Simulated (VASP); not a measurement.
Runs of VASP 6.6.1 on ZrO2. It takes space group Fm-3m (No. 225, cubic). The conventional cell has a = 5.089 Å, b = 5.089 Å, c = 5.089 Å, α = 90.00°, β = 90.00°, γ = 90.00°. Within 2.9 Å of Zr (site symmetry m-3m) lie 8 O at 2.20 Å. O (site symmetry -43m) has 4 Zr at 2.20 Å and 6 O at 2.54 Å within 2.9 Å. 

```tsv
level	k mesh	cutoff (eV)	grid for exact exchange (PRECFOCK)	share of exact exchange	screening parameter	gap on the mesh (eV)	pressure (GPa)
PBE	8 × 8 × 8	600	-	-	-	(b)	3.9
PBE0	6 × 6 × 6	520	Normal	0.25	-	5.73	-2.5
r2SCAN	6 × 6 × 6	660	-	-	-	3.87	(a)
HSE06	6 × 6 × 6	520	Normal	0.25	0.2079 1/Å	4.97	-2.5
```

Alike in all rows: task single point; potentials or basis VASP PAW PBE potentials, release 64 (Zr_sv, O); no spin polarisation; cell as given; smearing gaussian 0.01 eV.

Q: Estimate the missing entries.

A: (a) 0.0; (b) 3.36.

Caveats: the PAW data sets were made with another functional, which shifts forces and pressure a little (at least some runs); the cell stands under pressure (at least some runs).

A k mesh can miss the band edges, and the runs leave out spin-orbit coupling on Zr.

Wall times with 3 atoms in the input: PBE single point, 25 s; r2SCAN single point, 56 s; PBE0 single point, 39 min; HSE06 single point, 79 min. They ran on one MPI rank of various Intel Xeon processors. Launch command: `mpirun -np 1 vasp_std > vasp.out`. This isn't a like-for-like benchmark. The hosts were shared with other jobs, which can slow a run.
